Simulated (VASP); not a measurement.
Set up this calculation in VASP 6.6.1, as the native input.

| Property | Result |
| --- | --- |
| Task | single point |
| Functional | PBE |
| Potentials or basis | VASP PAW PBE potentials, release 64 (B, H, As) |
| Cutoff | 520 eV |
| k mesh | 14 × 14 × 14 |
| Occupations | gaussian, width 0.1 eV |
| Spin | no spin polarisation |
| Dipole correction | no |
| Further INCAR settings | ALGO = Normal; EDIFF = 1e-06; NBANDS = 14 |

The structure of B2AsH2 lies in POSCAR:

```
B2AsH2
1.0
    0.0000000000      2.7835633402      5.1297367123
    1.5720960408      0.0000000000      5.1297367123
    1.5720960408      2.7835633402      0.0000000000
B H As
2 2 1
Direct
    0.7500000000      0.7500000000      0.7500000000
    0.2500000000      0.2500000000      0.2500000000
    0.2921988463      0.2921988463      0.7078011537
    0.7078011537      0.7078011537      0.2921988463
    0.0000000000      0.0000000000      0.0000000000
```

The cell was generated, and may not be a known phase.

One way to write it, as run:

INCAR

```
PREC     = Accurate       # precision mode
ENCUT    = 520            # plane-wave cutoff, eV
EDIFF    = 1E-6           # SCF threshold, eV
ISMEAR   = 0              # smearing method
SIGMA    = 0.1            # smearing width, eV
LREAL    = False          # projectors in reciprocal space
LASPH    = True           # aspherical terms in the spheres
NELM     = 60             # most SCF steps
ALGO     = Normal         # electronic algorithm
ISIF     = 2              # what is computed and relaxed
LWAVE    = False          # write WAVECAR
LCHARG   = False          # write CHGCAR
GGA      = PE             # functional
NBANDS   = 14             # bands
```

KPOINTS

```
Automatic mesh
0
Gamma
  14 14 14
```

Potentials or basis: VASP PAW PBE potentials, release 64 (B, H, As).

Run with:

```console
$ cat potpaw_PBE.64/B/POTCAR potpaw_PBE.64/H/POTCAR potpaw_PBE.64/As/POTCAR > POTCAR
$ mpirun -np 1 vasp_std > vasp.out
```

Results of the run:

```
Pressure               : -0.1 GPa
Band gap on the k mesh : zero (an odd number of electrons rules out a gap without spin polarisation)
```

Caveat: an odd number of electrons without spin polarisation forces a metal; a magnetic or distorted state may lie lower.

It took 8.6 min on 1 thread of Intel Xeon 8259CL, on a shared host, peak memory 0.43 GiB.
